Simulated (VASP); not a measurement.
Input of a VASP 6.6.1 run:

INCAR

```
SYSTEM = BaTiO3
  PREC = Accurate
  ENCUT = 1340
  EDIFF = 1E-6
  ISMEAR = 0
  SIGMA = 0.1
  LREAL = .False.
  LASPH = .True.
  NELM = 120
  ALGO = Normal
  ISIF = 2
  LWAVE = .False.
  LCHARG = .True.
  LELF = .True.
  LVHAR = .True.
  NBANDS = 28
  GGA_COMPAT = .False.
```

The input KPOINTS:

```
regular mesh
0
Gamma
  4 4 4
  0 0 0
```

File POSCAR:

```
BaTiO3
1.0
    3.9900000000      0.0000000000      0.0000000000
    0.0000000000      3.9900000000      0.0000000000
    0.0000000000      0.0000000000      3.9900000000
Ba Ti O
1 1 3
Direct
    0.0000000000      0.0000000000      0.0000000000
    0.5000000000      0.5000000000      0.5000000000
    0.5000000000      0.5000000000      0.0000000000
    0.0000000000      0.5000000000      0.5000000000
    0.5000000000      0.0000000000      0.5000000000
```

Potentials or basis: VASP PAW LDA potentials, release 64 (Ba_sv, Ti_sv, O_h).

Command:

```console
$ cat potpaw_LDA.64/Ba_sv/POTCAR potpaw_LDA.64/Ti_sv/POTCAR potpaw_LDA.64/O_h/POTCAR > POTCAR
$ mpirun -np 1 vasp_std > vasp.out
```

(1) What does it give for the pressure?

(2) Estimate the band gap on the k mesh.

Answers

(1) -5.5 GPa.

(2) 1.66 eV (least direct gap 1.79 eV).

Caveat: the cell stands under tension; spin-orbit coupling is left out, which moves the levels of the heavy elements.

The LDA single point behind this (5 atoms in its input) took 51 s (wall time) on one MPI rank of Intel Xeon Platinum 8559C (Emerald Rapids). The host was shared with other jobs, which can slow a run.
